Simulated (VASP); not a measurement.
Input of a VASP 6.6.1 run:

Contents of INCAR:

```
SYSTEM = Se
PREC     = Accurate       ! precision mode
ENCUT    = 520            ! plane-wave cutoff, eV
EDIFF    = 1E-6           ! SCF threshold, eV
ISMEAR   = 0              ! smearing method
SIGMA    = 0.02           ! smearing width, eV
LREAL    = .False.        ! projectors in reciprocal space
LASPH    = .True.         ! aspherical terms in the spheres
NELM     = 100            ! most SCF steps
ALGO     = Normal         ! electronic algorithm
ISIF     = 2              ! what is computed and relaxed
LWAVE    = .False.        ! write WAVECAR
LCHARG   = .True.         ! write CHGCAR
GGA      = PE             ! functional
LELF     = .True.         ! ELF
LVHAR    = .True.       
NBANDS   = 16             ! bands
```

File KPOINTS:

```
Automatic mesh
0
Gamma
  9 9 8
  0 0 0
```

File POSCAR:

```
Se
1.0
    4.5228364356      0.0000000000      0.0000000000
   -2.2614182178      3.9168912504      0.0000000000
    0.0000000000      0.0000000000      5.0446153449
Se
3
Direct
    0.2187389510      0.0000000000      0.3333333333
    0.0000000000      0.2187389510      0.6666666667
    0.7812610490      0.7812610490      0.0000000000
```

Potentials or basis: VASP PAW PBE potentials, release 64 (Se).

The run is started by

```console
$ cat potpaw_PBE.64/Se/POTCAR > POTCAR
$ mpirun -np 1 vasp_std > vasp.out
```

Problem. What does it give for the largest force?

Solution. 0.027 eV/Å.

Problem. Estimate the band gap on the k mesh.

Solution. 1.03 eV (least direct gap 1.24 eV).

Problem. Predict the pressure.

Solution. 0.1 GPa.

Forces in eV/Å, atoms in the order of the input:
```
Se   0.027  0.000  0.000
Se  -0.014  0.024  0.000
Se  -0.014 -0.024  0.000
```

A k mesh can miss the band edges.

Cost: the PBE single point behind this (3 atoms in its input) took 62 s of wall time on one MPI rank of Intel Xeon Platinum 8488C (Sapphire Rapids). The host was shared with other jobs, which can slow a run.
